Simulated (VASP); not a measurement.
Ho4S: single point with PBE

Crystal: Ho4S.

```
Ho S
1.0
    -2.65688    2.65688    5.05199
     2.65688   -2.65688    5.05199
     2.65688    2.65688   -5.05199
Ho S
4 1
Direct
  0.25976 0.25976 0.00000
  0.74024 0.74024 0.00000
  0.50000 0.00000 0.50000
  0.00000 0.50000 0.50000
  0.00000 0.00000 0.00000
```

The cell was generated, and may not be a known phase.

```json
{"Program": "VASP 6.6.1", "Task": "single point", "Functional": "PBE", "Potentials or basis": "VASP PAW PBE potentials, release 64 (Ho_3, S), 4f in core", "Cutoff": "500 eV", "k mesh": "5 × 5 × 5", "Occupations": "gaussian, width 0.2 eV", "Spin": "no spin polarisation", "Dipole correction": "no", "Further INCAR settings": "ALGO = Normal; EDIFF = 1e-06; NBANDS = 29"}
```

| Quantity | Value |
| --- | --- |
| Pressure | 0.7 GPa |
| Largest force | 0.073 eV/Å |
| Band gap on the k mesh | zero (bands 21 and 22 overlap by 0.70 eV) |

Forces on the atoms (eV/Å):
```
Ho   0.000  0.000  0.073
Ho   0.000  0.000 -0.073
Ho   0.000  0.000  0.000
Ho   0.000  0.000  0.000
S    0.000  0.000  0.000
```

Stress tensor (GPa, compression positive):
```
0.47 0.00 0.00
0.00 0.47 0.00
0.00 0.00 1.08
```

Levels at points of the mesh, in eV from the Fermi level:
| k point | band 19 | band 20 | band 21 | band 22 | band 23 | band 24 |
| --- | --- | --- | --- | --- | --- | --- |
| (0.00, 0.00, 0.00) | -1.04 | -0.37 | -0.02 | -0.02 | 1.60 | 1.60 |

Wall time 51 s on 1 thread of Intel(R) Xeon(R) 6975P-C (Granite Rapids) (shared host), peak memory 0.34 GiB.

Caveat: spin-orbit coupling is left out, which moves the levels of the heavy elements; the 4f electrons are frozen in the core, so they carry no moment and show no levels; the run has no spin polarisation. With open d or f shells a metallic result of PBE can be an artefact of self-interaction; +U or a hybrid may open a gap.
